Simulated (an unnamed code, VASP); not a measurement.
**YTl4P: VASP beside the unnamed code**

```xyz
6
Lattice="6.3206 0.0000 0.0000 0.0000 6.3206 0.0000 0.0000 0.0000 6.3206" Properties=species:S:1:pos:R:3 pbc="T T T"
Y     0.0000    0.0000    0.0000
Tl    4.6294    4.6294    4.6294
Tl    1.6912    1.6912    4.6294
Tl    1.6912    4.6294    1.6912
Tl    4.6294    1.6912    1.6912
P     3.1603    3.1603    3.1603
```

Alike in both runs: functional PBE; k mesh 3 × 3 × 3; occupations gaussian, width 0.2 eV; no spin polarisation.

The unnamed code relaxed the structure, and its values are those at the end. VASP's run is a single point on that final structure, the one shown.

|  | VASP | unnamed code |
| --- | --- | --- |
| version | VASP 6.6.1 | unnamed code |
| potentials or method | VASP PAW PBE potentials, release 64 (Y_sv, Tl_d, P) | scalar-relativistic, plane waves, PAW |
| plane-wave cutoff (eV) | 500 | 420 |
| valence electrons in the cell | 68 | 68 |

```csv
,VASP,unnamed code,unnamed code less VASP
gap on the k mesh at the Fermi level (eV),0.18,0.18,+0.002
least direct gap on the mesh (eV),0.26,0.26,+0.002
pressure (GPa),0.4,0.5,+0.06
rms of the force components (eV/Å),0.033,0.030,-0.0024
```

Spin-orbit coupling is off throughout.

Time and hardware:

|  | VASP | unnamed code |
| --- | --- | --- |
| wall time | not given | 20 s |
| run on | 1 core | 1 thread |
| processor | Intel Xeon 8259CL | Intel Xeon at 2.7 GHz |
| launch command | `mpirun -np 1 vasp_std > vasp.out` | `dft run input.yaml --threads 1 --pin off --max-ram 2560MiB --backend cpu --events-out ev --progress --plain --runs-dir out` |

Each run was timed once on a host shared with other jobs, which can slow it. The unnamed code's time covers its whole relaxation, of 4 steps. The unnamed code was a development build. These times show the scale of the cost.
